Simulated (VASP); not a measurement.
Input of a VASP 6.6.1 run:

The input INCAR:

```
SYSTEM = Pt
PREC = Accurate
ENCUT = 500
EDIFF = 1E-7
ISMEAR = -1
SIGMA = 0.15
LREAL = .False.
LASPH = .True.
NELM = 120
ALGO = Normal
ISIF = 3
LWAVE = .False.
LCHARG = .False.
GGA = PS
IBRION = 2
NSW = 80
EDIFFG = -0.001
GGA_COMPAT = .False.
NELMIN = 4
```

File KPOINTS:

```
Automatic mesh
0
Gamma
  20 20 20
  0 0 0
```

The input POSCAR:

```
Pt
1.0
    0.0000000000      1.9590400271      1.9590400271
    1.9590400271      0.0000000000      1.9590400271
    1.9590400271      1.9590400271      0.0000000000
Pt
1
Direct
    0.0000000000      0.0000000000      0.0000000000
```

Potentials or basis: VASP PAW PBE potentials, release 64 (Pt).

The run is started by

```sh
$ cat potpaw_PBE.64/Pt/POTCAR > POTCAR
$ mpirun -np 1 vasp_std > vasp.out
```

(1) Estimate the relaxed volume.

(2) Estimate the band gap on the k mesh.

Results:

(1) 15.06 Å³/atom.

(2) zero (bands 5 and 6 overlap by 2.25 eV).

Caveat: the PAW data sets were made with another functional, which shifts forces and pressure a little; spin-orbit coupling is left out, which moves the levels of the heavy elements.

Time and hardware: the PBEsol cell relaxation behind this took 35 s of wall time on one MPI rank of Intel Xeon 8481C. The host was shared with other jobs.
